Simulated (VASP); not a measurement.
Input of a VASP 6.6.1 run:

Contents of INCAR:

```
PREC = Accurate ; ENCUT = 520
EDIFF = 1E-6 ; ISMEAR = 0
SIGMA = 0.15 ; LREAL = F
LASPH = T ; NELM = 80
ALGO = Normal ; ISIF = 2
LWAVE = F ; LCHARG = F
NBANDS = 16
```

KPOINTS

```
regular mesh
0
Gamma
  18 18 10
```

Contents of POSCAR:

```
Ir
1.0
    2.5159000000      0.0000000000      0.0000000000
   -1.2579500000      2.1788333134      0.0000000000
    0.0000000000      0.0000000000      4.1669000000
Ir
2
Direct
    0.6666666667      0.3333333333      0.7500000000
    0.3333333333      0.6666666667      0.2500000000
```

Potentials or basis: VASP PAW LDA potentials, release 64 (Ir).

Launch:

```sh
$ cat potpaw_LDA.64/Ir/POTCAR > POTCAR
$ mpirun -np 1 vasp_std > vasp.out
```

**Question.** Predict the pressure.

**Answer.** 134.6 GPa.

**Question.** Predict the band gap on the k mesh.

**Answer.** Zero (bands 9 and 10 overlap by 4.95 eV).

Stress tensor (GPa, compression positive):
```
139.99   0.00   0.00
  0.00 139.99   0.00
  0.00   0.00 123.69
```

Caveat: the stress differs along the axes, from 124 to 140 GPa; spin-orbit coupling is left out, which moves the levels of the heavy elements.

Cost: the LDA single point behind this (2 atoms in its input) took 24 s of wall time on one MPI rank of Intel Xeon 6975P-C (Granite Rapids). The host was shared with other jobs.
